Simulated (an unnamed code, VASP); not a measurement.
One calculation of CuI, two programs

Contents of INCAR:

```
ALGO = Normal
EDIFF = 1E-6
ENCUT = 520
GGA = PS
GGA_COMPAT = F
ISIF = 2
ISMEAR = -1
LASPH = T
LCHARG = F
LMAXMIX = 4
LNONCOLLINEAR = T
LORBIT = 11
LORBMOM = T
LREAL = F
LSORBIT = T
LWAVE = F
MAGMOM = 0 0 0 0 0 0
NBANDS = 30
NELM = 150
PREC = Accurate
SIGMA = 0.05
```

The input KPOINTS:

```
k-points
0
Gamma
  8 8 8
```

File POSCAR:

```
CuI
1.0
    0.0000000000      3.0111537494      3.0111537494
    3.0111537494      0.0000000000      3.0111537494
    3.0111537494      3.0111537494      0.0000000000
I Cu
1 1
Direct
    0.0000000000      0.0000000000      0.0000000000
    0.7500000000      0.7500000000      0.7500000000
```

The input input.yaml:

```yaml
crystal:
  lattice:
    - [0.0, 3.0111537494, 3.0111537494]
    - [3.0111537494, 0.0, 3.0111537494]
    - [3.0111537494, 3.0111537494, 0.0]
  atoms:
    - { symbol: I, position: [0.0, 0.0, 0.0] }
    - { symbol: Cu, position: [0.75, 0.75, 0.75] }
hamiltonian:
  xc: pbesol
  pseudopotentials: { kind: paw_fr }
magnetization:
  noncollinear: true
  spin_orbit: true
kpoints:
  mp_grid: { grid: [8, 8, 8] }
scf:
  occupations: { method: fermi_dirac, width: 0.05 }
output:
  forces: true
  stress: true
  eigenvalues: true
```

Alike in both runs: task single point; functional PBEsol; k mesh 8 × 8 × 8; occupations fermi-dirac, width 0.05 eV; non-collinear spin, spin-orbit coupling.

|  | VASP | unnamed code |
| --- | --- | --- |
| version | VASP 6.6.1 | unnamed code |
| potentials or method | VASP PAW PBE potentials, release 64 (I, Cu) | unnamed-code PAW |
| plane-wave cutoff (eV) | 520 | 420 |
| valence electrons in the cell | 18 | 36 |

```tsv
	VASP	unnamed code	unnamed code less VASP
pressure (GPa)	-1.6	-1.8	-0.14
```

VASP's potentials were made for PBE, not for PBEsol. VASP's potentials hold 18 valence electrons a cell and the unnamed code's 36, so a difference there can come from the potentials and not from the codes.

Cost of the runs:

|  | VASP | unnamed code |
| --- | --- | --- |
| wall time | not given | 10 s |
| run on | 1 core | 2 threads |
| processor | AMD EPYC 9R45 (Zen 5) | Arm Neoverse V1 |
| launch command | `mpirun -np 1 vasp_ncl > vasp.out` | `dft run input.yaml --threads 2 --pin off --max-ram 5120MiB --backend cpu --events-out ev --progress --plain --runs-dir out` |

Each time is that of a single run on a host shared with other jobs, which can slow it. A time includes anything else that the run computed. The unnamed code was a development build.
